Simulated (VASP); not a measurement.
Si31Se (a cell with a defect), 32 atoms in the cell. The cell holds a defect, 32 atoms: a = 9.474 Å, b = 9.474 Å, c = 9.474 Å, α = 109.47°, β = 109.47°, γ = 109.47°. 

- Program: VASP 6.6.1
- Task: single point
- Functional: r2SCAN
- Potentials or basis: VASP PAW PBE potentials, release 64 (Si, Se)
- Cutoff: 440 eV
- k mesh: 1 × 1 × 1, shifted
- Occupations: fermi-dirac, width 0.01 eV
- Spin: collinear spin
- Fixed moment: 1 μB
- Dipole correction: no
- Charge: 1
- Further INCAR settings: LREAL = Auto; ALGO = Normal; EDIFF = 1e-06; NBANDS = 91; NELECT = 129.0

Potentials or basis: VASP PAW PBE potentials, release 64 (Si, Se).

Command:

```bash
$ cat potpaw_PBE.64/Si/POTCAR potpaw_PBE.64/Se/POTCAR > POTCAR
$ cp INCAR.step1 INCAR
$ mpirun -np 1 vasp_std > vasp.out
$ cp INCAR.step2 INCAR
$ mpirun -np 1 vasp_std > vasp.out
```

Hardware: 1 thread of Oxide Virtual Turin-like Processor, with other jobs on the host.

Q: How long does it take, and how much memory?

A: It took 19 min on 1 thread of Oxide Virtual Turin-like Processor (shared host), peak memory 1.1 GiB. Counts: k points 1.
